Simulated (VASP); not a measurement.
# Na2BrCl (R-3m) in VASP: notebook, part 2 of 2

VASP 6.6.1. Earlier steps stand in the parts before.

**3. Single point, LDA**

Input file INCAR:

```
SYSTEM = Na2BrCl
ALGO = Normal ; EDIFF = 1E-7
ENCUT = 520 ; GGA = CA
ISIF = 2 ; ISMEAR = 0
LASPH = .TRUE. ; LCHARG = .TRUE.
LELF = .TRUE. ; LREAL = .FALSE.
LVHAR = .TRUE. ; LWAVE = .FALSE.
NBANDS = 22 ; NELM = 100
PREC = Accurate ; SIGMA = 0.05
```

Input file KPOINTS:

```
k-points
0
G
  9 9 9
  0 0 0
```

Input file POSCAR:

```
Na2BrCl
1.0
    2.0161106340      1.1640020173      6.3238821855
   -2.0161106340      1.1640020173      6.3238821855
    0.0000000000     -2.3280040345      6.3238821855
Na Br Cl
2 1 1
Direct
    0.2545086910      0.2545086910      0.2545086910
    0.7454913090      0.7454913090      0.7454913090
    0.5000000000      0.5000000000      0.5000000000
    0.0000000000      0.0000000000      0.0000000000
```

Potentials or basis: VASP PAW LDA potentials, release 64 (Na_pv, Br, Cl).

On the command line:

```console
$ cat potpaw_LDA.64/Na_pv/POTCAR potpaw_LDA.64/Br/POTCAR potpaw_LDA.64/Cl/POTCAR > POTCAR
$ mpirun -np 1 vasp_std > vasp.out
```

OUTCAR:

```text
SYSTEM = Na2BrCl
   EDIFF = 1E-7
   ENCUT = 520
   GGA = CA
   ISIF = 2
   ISMEAR = 0
   LASPH = .TRUE.
   LREAL = .FALSE.
   NELM = 100
   PREC = Accurate

 ion  position               nearest neighbor table
   1  0.255  0.255  0.255-
   2  0.745  0.745  0.745-
   3  0.500  0.500  0.500-
   4  0.000  0.000  0.000-

  LATTYP: Found a trigonal (rhomboedric) cell.
 ALAT       =     6.7387750134
 COS(alpha) =     0.8209819581

  Lattice vectors:

 A1 = (   2.0161106340,   1.1640020173,   6.3238821855)
 A2 = (  -2.0161106340,   1.1640020173,   6.3238821855)
 A3 = (   0.0000000000,  -2.3280040345,   6.3238821855)

Analysis of symmetry for initial positions (statically):
=====================================================================
 Subroutine PRICEL returns:
 Original cell was already a primitive cell.

 Routine SETGRP: Setting up the symmetry group for a
 trigonal (rhombohedral) supercell.

 Subroutine GETGRP returns: Found 12 space group operations
 (whereof 12 operations were pure point group operations)
 out of a pool of 12 trial point group operations.
[... 165 lines left out ...]

  energy without entropy =      -14.11103549  energy(sigma->0) =      -14.11103549

 E-fermi :   0.1955     XC(G=0):  -8.9809

 val. band max:       -0.0554614178   @ k =   0.0000   0.0000   0.0000
 cond. band min:       4.2101630361   @ k =   0.0000   0.0000   0.0000
 fundamental gap:      4.2656244539
 Fermi energy:         0.1955147109

 k-point     1 :       0.0000    0.0000    0.0000
  band No.  band energies     occupation
      1     -21.4040      2.00000
      2     -21.3662      2.00000
      3     -21.3654      2.00000
      4     -21.3654      2.00000
      5     -21.3620      2.00000
      6     -21.3620      2.00000
[... 589 lines left out ...]
     21      11.1095      0.00000
     22      13.3620      0.00000

 [... further k-points ...]

------------------------ aborting loop because EDIFF is reached ----------------------------------------

  FORCE on cell =-STRESS in cart. coord.  units (eV):
  Direction    XX          YY          ZZ          XY          YZ          ZX
  --------------------------------------------------------------------------------------
  -------------------------------------------------------------------------------------
  Total       -0.1573990     -0.1573990      0.3257849      0.0000000      0.0000000      0.0000000
  in kB       -2.8321057     -2.8321057      5.8619004      0.0000000      0.0000000      0.0000000
  external PRESSURE =       0.0658963 kB  Pullay stress =       0.0000000 kB

 VOLUME and BASIS-vectors are now :
 -----------------------------------------------------------------------------
  energy-cutoff  :      520.00
  volume of cell :       89.04
      direct lattice vectors                 reciprocal lattice vectors
     2.016110634  1.164002017  6.323882185     0.248002263  0.143184173  0.052710238
    -2.016110634  1.164002017  6.323882185    -0.248002263  0.143184173  0.052710238
     0.000000000 -2.328004035  6.323882185     0.000000000 -0.286368347  0.052710238

 POSITION                                       TOTAL-FORCE (eV/Angst)
 -----------------------------------------------------------------------------------
      0.00000      0.00000      4.82845         0.000000      0.000000      0.008401
      0.00000      0.00000     14.14320         0.000000     -0.000000     -0.008401
      0.00000      0.00000      9.48582        -0.000000     -0.000000      0.000000
      0.00000      0.00000      0.00000         0.000000     -0.000000      0.000000
 -----------------------------------------------------------------------------------
    total drift:                                0.000000      0.000000     -0.000000

  FREE ENERGIE OF THE ION-ELECTRON SYSTEM (eV)
  ---------------------------------------------------
  free  energy   TOTEN  =       -14.1110354907 eV

  energy  without entropy=      -14.1110354907  energy(sigma->0) =      -14.11103549
```

OSZICAR:

```text
N       E                     dE             d eps       ncg     rms          rms(c)
DAV:   1     0.246328251517E+03    0.24633E+03   -0.13552E+04  3740   0.129E+03
DAV:   2     0.793823296822E+01   -0.23839E+03   -0.22531E+03  4174   0.348E+02
DAV:   3    -0.138584747356E+02   -0.21797E+02   -0.21610E+02  4592   0.103E+02
DAV:   4    -0.144135563615E+02   -0.55508E+00   -0.55444E+00  4400   0.177E+01
DAV:   5    -0.144245551629E+02   -0.10999E-01   -0.10998E-01  4882   0.249E+00    0.266E+00
DAV:   6    -0.141512075910E+02    0.27335E+00   -0.43603E-01  4358   0.369E+00    0.181E+00
DAV:   7    -0.141139817505E+02    0.37226E-01   -0.10935E-01  5000   0.175E+00    0.114E+00
DAV:   8    -0.141113694114E+02    0.26123E-02   -0.10127E-02  4490   0.800E-01    0.358E-01
DAV:   9    -0.141110257132E+02    0.34370E-03   -0.10229E-03  4418   0.222E-01    0.802E-02
DAV:  10    -0.141110441327E+02   -0.18420E-04   -0.33343E-04  4814   0.113E-01    0.214E-02
DAV:  11    -0.141110378657E+02    0.62670E-05   -0.22435E-05  4478   0.347E-02    0.171E-02
DAV:  12    -0.141110356225E+02    0.22432E-05   -0.10734E-05  4426   0.174E-02    0.354E-03
DAV:  13    -0.141110354893E+02    0.13326E-06   -0.26285E-06  4638   0.106E-02    0.257E-03
DAV:  14    -0.141110354907E+02   -0.13674E-08   -0.16311E-07  3900   0.329E-03
   1 F= -.14111035E+02 E0= -.14111035E+02  d E =-.149028E-14
```

stdout:

```text
POSCAR found type information on POSCAR NaBrCl
 POSCAR found :  3 types and       4 ions
 scaLAPACK will be used
 LDA part: xc-table for (Slater(with rela. corr.)+CA(PZ))
 , standard interpolation
 POSCAR, INCAR and KPOINTS ok, starting setup
 FFT: planning ... GRIDC
 FFT: planning ... GRID_SOFT
 FFT: planning ... GRID
 WAVECAR not read
 entering main loop
```

It took 6.5 min on 1 thread of Intel Xeon Platinum 8259CL at 2.50GHz (Skylake/Cascade Lake), shared host; peak memory 0.37 GiB.

Results:

| Property | Result |
| --- | --- |
| Free energy | -14.1110 eV |
| Pressure | 0.0 GPa |
| Largest force | 0.008 eV/Å |
| Band gap on the k mesh | 4.27 eV |

Forces on the atoms (eV/Å):
```
Na   0.000  0.000  0.008
Na   0.000  0.000 -0.008
Br   0.000  0.000  0.000
Cl   0.000  0.000  0.000
```

Stress tensor (GPa, compression positive):
```
-0.28  0.00  0.00
 0.00 -0.28  0.00
 0.00  0.00  0.59
```

Levels at points of the mesh, in eV from the valence-band top:
| k point | band 12 | band 13 | band 14 | band 15 | band 16 | band 17 |
| --- | --- | --- | --- | --- | --- | --- |
| (0.00, 0.00, 0.00) | -0.16 | 0.00 | 0.00 | 4.27 | 6.14 | 9.65 |

 A k mesh can miss the band edges.
